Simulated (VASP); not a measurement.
# BN in VASP: notebook, part 2 of 2

VASP 6.6.1. Earlier steps stand in the parts before.

## (3) Relaxation of the atoms, PBEsol

INCAR

```
SYSTEM = BN
ALGO     = Normal         ! electronic algorithm
EDIFF    = 1E-7           ! SCF threshold, eV
EDIFFG   = -0.03          ! ionic threshold
ENCUT    = 520            ! plane-wave cutoff, eV
GGA      = PS             ! functional
GGA_COMPAT= .FALSE.      
IBRION   = 2              ! ionic algorithm
ISIF     = 2              ! what is computed and relaxed
ISMEAR   = -1             ! smearing method
LASPH    = .TRUE.         ! aspherical terms in the spheres
LCHARG   = .FALSE.        ! write CHGCAR
LREAL    = .FALSE.        ! projectors in reciprocal space
LWAVE    = .FALSE.        ! write WAVECAR
NELM     = 120            ! most SCF steps
NELMDL   = -8           
NELMIN   = 4            
NSW      = 100            ! ionic steps
PREC     = Accurate       ! precision mode
SIGMA    = 0.05           ! smearing width, eV
```

KPOINTS

```
k-points
0
G
  9 9 1
  0 0 0
```

POSCAR

```
BN
1.0
    2.6037820000      0.0000000000      0.0000000000
   -1.3018910000      2.2549420000      0.0000000000
    0.0000000000      0.0000000000     15.0000000000
B N
1 1
Direct
    0.3333330000      0.6666670000      0.5000000000
    0.6666670000      0.3333330000      0.5000000000
```

Potentials or basis: VASP PAW PBE potentials, release 64 (B, N).

The run is started by

```sh
$ cat potpaw_PBE.64/B/POTCAR potpaw_PBE.64/N/POTCAR > POTCAR
$ mpirun -np 1 vasp_std > vasp.out
```

OUTCAR:

```text
SYSTEM = BN
   EDIFF = 1E-7
   EDIFFG = -0.03
   ENCUT = 520
   GGA = PS
   IBRION = 2
   ISIF = 2
   ISMEAR = -1
   LASPH = .TRUE.
   LREAL = .FALSE.
   NELM = 120
   NELMDL = -8
   NELMIN = 4
   NSW = 100
   PREC = Accurate

 ion  position               nearest neighbor table
   1  0.333  0.667  0.500-   2 1.50   2 1.50   2 1.50
   2  0.667  0.333  0.500-   1 1.50   1 1.50   1 1.50

  LATTYP: Found a hexagonal cell.
 ALAT       =     2.6037820000
 C/A-ratio  =     5.7608509468

  Lattice vectors:

 A1 = (   2.6037820000,   0.0000000000,   0.0000000000)
 A2 = (  -1.3018910000,   2.2549420000,   0.0000000000)
 A3 = (   0.0000000000,   0.0000000000,  15.0000000000)

Analysis of symmetry for initial positions (statically):
=====================================================================
 Subroutine PRICEL returns:
 Original cell was already a primitive cell.

 Routine SETGRP: Setting up the symmetry group for a
 hexagonal supercell.

 Subroutine GETGRP returns: Found 12 space group operations
 (whereof 12 operations were pure point group operations)
 out of a pool of 24 trial point group operations.

The static configuration has the point symmetry D_3h.

Analysis of symmetry for dynamics (positions and initial velocities):
=====================================================================
 Subroutine PRICEL returns:
 Original cell was already a primitive cell.

 Routine SETGRP: Setting up the symmetry group for a
 hexagonal supercell.

 Subroutine GETGRP returns: Found 12 space group operations
 (whereof 12 operations were pure point group operations)
 out of a pool of 24 trial point group operations.

The dynamic configuration has the point symmetry D_3h.

 Subroutine INISYM returns: Found 12 space group operations
 (whereof 12 operations are pure point group operations),
 and found     1 'primitive' translations

----------------------------------------------------------------------------------------

                                     Primitive cell

  volume of cell :      88.0707

  direct lattice vectors                    reciprocal lattice vectors
     2.603782000  0.000000000  0.000000000     0.384056730  0.221735193  0.000000000
    -1.301891000  2.254942000  0.000000000     0.000000000  0.443470386  0.000000000
     0.000000000  0.000000000 15.000000000     0.000000000  0.000000000  0.066666667

  length of vectors
     2.603782000  2.603782556 15.000000000     0.443470481  0.443470386  0.066666667

  position of ions in fractional coordinates (direct lattice)
     0.333333000  0.666667000  0.500000000
     0.666667000  0.333333000  0.500000000

  ion indices of the primitive-cell ions
   primitive index   ion index
                 1           1
                 2           2

----------------------------------------------------------------------------------------

 KPOINTS: k-points

Automatic generation of k-mesh.
 Grid dimensions read from file:
 generate k-points for:    9    9    1

[... 21 lines left out ...]
  0.111111 -0.000000  0.000000      6.000000
  0.222222  0.000000  0.000000      6.000000
  0.333333  0.000000  0.000000      6.000000
  0.444444  0.000000  0.000000      6.000000
  0.111111  0.111111  0.000000      6.000000
  0.222222  0.111111  0.000000     12.000000
  0.333333  0.111111  0.000000     12.000000
  0.444444  0.111111  0.000000      6.000000
  0.222222  0.222222  0.000000      6.000000
  0.333333  0.222222  0.000000     12.000000
  0.333333  0.333333  0.000000      2.000000
   k-points           NKPTS =     12   k-points in BZ     NKDIM =     12   number of bands    NBANDS=      8
   number of dos      NEDOS =    301   number of ions     NIONS =      2
   total plane-waves  NPLWV =  44800
   dimension x,y,z NGX =    20 NGY =   20 NGZ =  112
   dimension x,y,z NGXF=    40 NGYF=   40 NGZF=  224
   ions per type =               1   1
   NGX,Y,Z   is equivalent  to a cutoff of  12.77, 12.77, 12.41 a.u.
   NGXF,Y,Z  is equivalent  to a cutoff of  25.54, 25.54, 24.83 a.u.
 SYSTEM =  BN
   PREC   = accura    normal or accurate (medium, high low for compatibility)
   ISTART =      0    job   : 0-new  1-cont  2-samecut
   ICHARG =      2    charge: 1-file 2-atom 10-const
   ISPIN  =      1    spin polarized calculation?
   LNONCOLLINEAR =      F non collinear calculations
   LSORBIT =      F    spin-orbit coupling
   LASPH  =      T    aspherical Exc in radial PAW
   ENCUT  =  520.0 eV  38.22 Ry    6.18 a.u.   4.84  4.84 27.89*2*pi/ulx,y,z
   NELM   =    120;   NELMIN=  4; NELMDL= -8     # of ELM steps
   EDIFF  = 0.1E-06   stopping-criterion for ELM
   LREAL  =      F    real-space projection
   EDIFFG = -.3E-01   stopping-criterion for IOM
   NSW    =    100    number of steps for IOM
   IBRION =      2    ionic relax: 0-MD 1-quasi-New 2-CG
   NFREE  =      1    steps in history (QN), initial steepest desc. (CG)
   ISIF   =      2    stress and relaxation
   ISYM   =      2    0-nonsym 1-usesym 2-fastsym
   POTIM  = 0.5000    time-step for ionic-motion
   TEBEG  =    0.0;   TEEND  =   0.0 temperature during run
   PSTRESS=    0.0 pullay stress
   NELECT =       8.0000    total number of electrons
   NUPDOWN=      -1.0000    fix difference up-down
   EMIN   =  10.00;   EMAX   =-10.00  energy-range for DOS
   EFERMI =   0.00;   METHOD = LEGACY
   ISMEAR =    -1;   SIGMA  =   0.05  broadening in eV -4-tet -1-fermi 0-gaus
   EFERMI_NEDOS =   21; number of points for ismear=-14 and -15
   IALGO  =     38    algorithm
   IMIX   =      4    mixing-type and parameters
     AMIX     =   0.40;   BMIX     =  1.00
     AMIX_MAG =   1.60;   BMIX_MAG =  1.00
  volume/ion in A,a.u.               =      44.04       297.17
  Fermi-wavevector in a.u.,A,eV,Ry     =   0.735915  1.390678  7.368522  0.541571
  Thomas-Fermi vector in A             =   1.829228
   LORBIT       =      0    0 simple, 1 ext, 2 COOP (PROOUT), +10 PAW based schemes
   GGA     = PS    functional components
   LHFCALC =     F    Hartree Fock is set to
   AEXX    =    0.0000 exact exchange contribution
   IVDW    =     0    specifies the selected vdW correction
   LEPSILON=     F    determine dielectric tensor
   LRPA    =     F    only Hartree local field effects (RPA)
 conjugate gradient relaxation of ions
 non-spin polarized calculation
  energy-cutoff  :      520.00
  volume of cell :       88.07
 maximum number of plane-waves:      2403
 NGX is ok and might be reduce to    20
   NGX =  9   NGY =  9   NGZ = 55

 number of electron       7.9999999 magnetization

 Free energy of the ion-electron system (eV)
  ---------------------------------------------------
  ext. energy  EPLUGINS =         0.00000000
  ---------------------------------------------------
  free energy    TOTEN  =       -18.10365897 eV

  energy without entropy =      -18.10365897  energy(sigma->0) =      -18.10365897

 E-fermi :  -3.2254     XC(G=0):  -2.7393

 val. band max:       -4.3059854830   @ k =   0.3333   0.3333   0.0000
 cond. band min:       0.0341889527   @ k =   0.3333   0.3333   0.0000
 fundamental gap:      4.3401744358
 Fermi energy:        -3.2254012646

 k-point     1 :       0.0000    0.0000    0.0000
  band No.  band energies     occupation
      1     -21.2597      2.00000
      2      -9.0190      2.00000
      3      -5.7424      2.00000
      4      -5.7423      2.00000
      5       0.5738      0.00000
      6       1.6609      0.00000
      7       2.1026      0.00000
      8       3.9506      0.00000
[... 111 lines left out ...]
 k-point    12 :       0.3333    0.3333    0.0000
  band No.  band energies     occupation
      1     -17.9861      2.00000
      2     -11.6295      2.00000
      3     -11.3059      2.00000
      4      -4.3060      2.00000
      5       0.0342      0.00000
      6       7.6289      0.00000
      7       8.0270      0.00000
      8       9.6032      0.00000

------------------------ aborting loop because EDIFF is reached ----------------------------------------

  FORCE on cell =-STRESS in cart. coord.  units (eV):
  Direction    XX          YY          ZZ          XY          YZ          ZX
  --------------------------------------------------------------------------------------
  -------------------------------------------------------------------------------------
  Total       -4.3195751     -4.3195776     -0.0171917      0.0000000      0.0000000      0.0000000
  in kB      -78.5815076    -78.5815523     -0.3127498      0.0000000      0.0000000      0.0000000
  external PRESSURE =     -52.4919366 kB  Pullay stress =       0.0000000 kB

 VOLUME and BASIS-vectors are now :
 -----------------------------------------------------------------------------
  energy-cutoff  :      520.00
  volume of cell :       88.07
      direct lattice vectors                 reciprocal lattice vectors
     2.603782000  0.000000000  0.000000000     0.384056730  0.221735193  0.000000000
    -1.301891000  2.254942000  0.000000000     0.000000000  0.443470386  0.000000000
     0.000000000  0.000000000 15.000000000     0.000000000  0.000000000  0.066666667

 POSITION                                       TOTAL-FORCE (eV/Angst)
 -----------------------------------------------------------------------------------
     -0.00000      1.50330      7.50000        -0.000000     -0.000000      0.000000
      1.30189      0.75165      7.50000         0.000000      0.000000      0.000000
 -----------------------------------------------------------------------------------
    total drift:                               -0.000837      0.000468      0.000000

  FREE ENERGIE OF THE ION-ELECTRON SYSTEM (eV)
  ---------------------------------------------------
  free  energy   TOTEN  =       -18.1036589705 eV

  energy  without entropy=      -18.1036589704  energy(sigma->0) =      -18.10365897

 reached required accuracy - stopping structural energy minimisation
```

It took 17 s on 1 thread of AMD EPYC 7R43 (Zen 3), shared host; peak memory 0.15 GiB.

What came out:

```yaml
Free_energy: -18.1037 eV
Band_gap_on_the_k_mesh: 4.34 eV, direct
```

Final structure:
```yaml
crystal:
  lattice:
    - [2.60378, 0.00000, 0.00000]
    - [-1.30189, 2.25494, 0.00000]
    - [0.00000, 0.00000, 15.00000]
  atoms:
    - { symbol: B, position: [0.33333, 0.66667, 0.50000] }
    - { symbol: N, position: [0.66667, 0.33333, 0.50000] }
```

Levels at points of the mesh, in eV from the valence-band top:
| k point | band 1 | band 2 | band 3 | band 4 | band 5 | band 6 | band 7 | band 8 |
| --- | --- | --- | --- | --- | --- | --- | --- | --- |
| (0.00, 0.00, 0.00) | -16.95 | -4.71 | -1.44 | -1.44 | 4.88 | 5.97 | 6.41 | 8.26 |

Caveat: the relaxation stopped at its first step, so nothing moved; the PAW data sets were made with another functional, which shifts forces and pressure a little.
